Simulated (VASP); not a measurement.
A run of VASP 6.6.1 is set up as follows.

INCAR

```
ALGO = Normal ; EDIFF = 1E-6
ENCUT = 520 ; GGA = PE
ISIF = 2 ; ISMEAR = 0
LASPH = True ; LCHARG = False
LREAL = False ; LWAVE = False
NBANDS = 15 ; NELM = 100
PREC = Accurate ; SIGMA = 0.05
```

The input KPOINTS:

```
k-points
0
Gamma
  4 4 4
```

File POSCAR:

```
RaTe
1.0
    0.0000000000      4.0938541671      4.0938541671
    4.0938541671      0.0000000000      4.0938541671
    4.0938541671      4.0938541671      0.0000000000
Ra Te
1 1
Direct
    0.0000000000      0.0000000000      0.0000000000
    0.2500000000      0.2500000000      0.2500000000
```

Potentials or basis: VASP PAW PBE potentials, release 64 (Ra_sv, Te).

Command:

```console
$ cat potpaw_PBE.64/Ra_sv/POTCAR potpaw_PBE.64/Te/POTCAR > POTCAR
$ mpirun -np 1 vasp_std > vasp.out
```

(1) Predict the pressure.

(2) What does it give for the band gap on the k mesh?

## Answers

(1) -0.8 GPa.

(2) 2.03 eV (least direct gap 2.43 eV).

Caveat: spin-orbit coupling is left out, which moves the levels of the heavy elements.

Run time: the PBE single point behind this (2 atoms in its input) took 18 s on one MPI rank of Intel Xeon 6975P-C (Granite Rapids). The host was shared, so the time is rough.
